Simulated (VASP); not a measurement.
P:

```xyz
2
Lattice="0.0000 3.1560 3.1560 3.1560 0.0000 3.1560 3.1560 3.1560 0.0000" Properties=species:S:1:pos:R:3 pbc="T T T"
P     3.1560    3.1560    3.1560
P     4.7340    4.7340    4.7340
```

This isn't the form of P at room conditions, which is orthorhombic.

- Program: VASP 6.6.1
- Task: relaxation of cell and atoms
- Functional: PBE
- Potentials or basis: VASP PAW PBE potentials, release 64 (P)
- Cutoff: 600 eV
- k mesh: 6 × 6 × 6
- Occupations: gaussian, width 0.1 eV
- Spin: no spin polarisation

At the start: pressure -10.3 GPa; volume 31.43 Å³/atom.

Problem. How do energy, volume and symmetry change on relaxing?

Solution. Over 4 steps the energy falls by 398.8 meV/atom and the volume is 21.45 Å³/atom (-31.8 %); space group Fd-3m (No. 227, to 0.1 Å) before and after.

Step by step:
```
step  energy change (eV)  largest force (eV/Å)  pressure (GPa)  volume (Å³)
   1              0.0000                0.0000          -10.25        62.87
   2             -0.7675                0.0000           -2.74        46.29
   3             -0.7948                0.0000           -0.86        43.89
   4             -0.7975                0.0000            0.01        42.89
```

Final structure:
```xyz
2
Lattice="0.0000 2.7784 2.7784 2.7784 0.0000 2.7784 2.7784 2.7784 0.0000" Properties=species:S:1:pos:R:3 pbc="T T T"
P     2.7784    2.7784    2.7784
P     4.1676    4.1676    4.1676
```

Caveat: the volume moved by over 15 % at a fixed basis, so the end points are rough.

Timing: the PBE cell relaxation behind this (2 atoms in its input) took 15 s of wall time on one MPI rank of Intel Xeon 6975P-C (Granite Rapids). Launch command: `mpirun -np 1 vasp_std > vasp.out`. The host was shared with other jobs.
